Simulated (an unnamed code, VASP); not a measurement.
**BeH2: VASP beside the unnamed code**

```
CELL_PARAMETERS angstrom
6.56220 0.00000 0.00203
0.00000 4.03258 0.00000
-3.20489 0.00000 5.89963
ATOMIC_POSITIONS crystal
Be 0.49931 0.67009 0.88557
Be 0.89276 0.95569 0.50458
Be 0.10840 0.37802 0.11497
Be 0.89160 0.87802 0.88503
Be 0.50069 0.17009 0.11443
Be 0.10724 0.45569 0.49542
H 0.65973 0.76751 0.80933
H 0.61127 0.44319 0.06958
H 0.38873 0.94319 0.93042
H 0.32774 0.50699 0.68861
H 0.87864 0.06753 0.69891
H 0.67226 0.00699 0.31139
H 0.91485 0.60194 0.50607
H 0.08515 0.10194 0.49393
H 0.94972 0.10884 0.06559
H 0.05028 0.60884 0.93441
H 0.34027 0.26751 0.19067
H 0.12136 0.56753 0.30109
```

Alike in both runs: functional PBE; k mesh 4 × 6 × 4; no spin polarisation.

The unnamed code relaxed the structure, and its values are those at the end. VASP's run is a single point on that final structure, the one shown.

|  | VASP | unnamed code |
| --- | --- | --- |
| version | VASP 6.6.1 | unnamed code |
| potentials or method | VASP PAW PBE potentials, release 64 (Be, H), cutoff 600 eV | scalar-relativistic, plane waves, PAW |
| occupations | gaussian, width 0.01 eV | fixed |
| valence electrons in the cell | 24 | 24 |

```csv
,VASP,unnamed code,unnamed code less VASP
gap on the k mesh at the Fermi level (eV),5.77,5.78,+0.005
least direct gap on the mesh (eV),6.05,6.06,+0.006
pressure (GPa),0.1,0.0,-0.06
rms of the force components (eV/Å),0.003,0.000,-0.0029
```

Run times:

|  | VASP | unnamed code |
| --- | --- | --- |
| wall time | not given | 49 s |
| run on | 1 core | 1 thread |
| processor | Intel Xeon 8259CL | Arm Neoverse V1 |
| launch command | `mpirun -np 1 vasp_std > vasp.out` | `dft run input.yaml --threads 1 --pin off --max-ram 2560MiB --backend cpu --events-out ev --progress --plain --runs-dir out` |

Each time is that of a single run on a shared host, so it is rough. The unnamed code's time covers its whole relaxation, of 3 steps. The unnamed code was a development build.
